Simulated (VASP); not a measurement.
Crystal: BN.

```
B N
1.0
     2.49134    0.00000    0.00000
    -1.24567    2.15756    0.00000
     0.00000    0.00000    4.00106
B N
2 2
Cartesian
  0.0000 0.0000 0.0000
  0.0000 0.0000 2.0005
  0.0000 1.4384 1.0003
  1.2457 0.7192 3.0008
```

Base run:

| Property | Result |
| --- | --- |
| Program | VASP 6.6.1 |
| Functional | PBE |
| Potentials or basis | VASP PAW PBE potentials, release 64 (B, N) |
| Cutoff | 600 eV |
| k mesh | 12 × 12 × 6 |
| Occupations | gaussian, width 0.01 eV |
| Spin | no spin polarisation |

Its results: band gap on the k mesh 1.58 eV, indirect (least direct gap 5.23 eV); pressure 4.3 GPa.

**Question.** The run is repeated on the same cell with these changes: functional from PBE to HSE06; cutoff from 600 eV to 520 eV; k mesh from 12 × 12 × 6 to 6 × 6 × 4. What comes out?

**Answer.** Band gap on the k mesh 2.60 eV, indirect (least direct gap 6.86 eV); pressure -7.7 GPa.

Several settings changed at once, so the effect can't be laid on one alone.

Caveats: some runs use coarse meshes; the PAW data sets were made with another functional, which shifts forces and pressure a little (some runs).

A k mesh can miss the band edges.

Wall-clock times with 4 atoms in the input: PBE single point, 9.4 s; HSE06 single point, 5.7 min. They ran on one MPI rank of Intel Xeon 6975P-C (Granite Rapids). Launch command: `mpirun -np 1 vasp_std > vasp.out`. This isn't a like-for-like benchmark. The hosts were shared, so the times are rough.
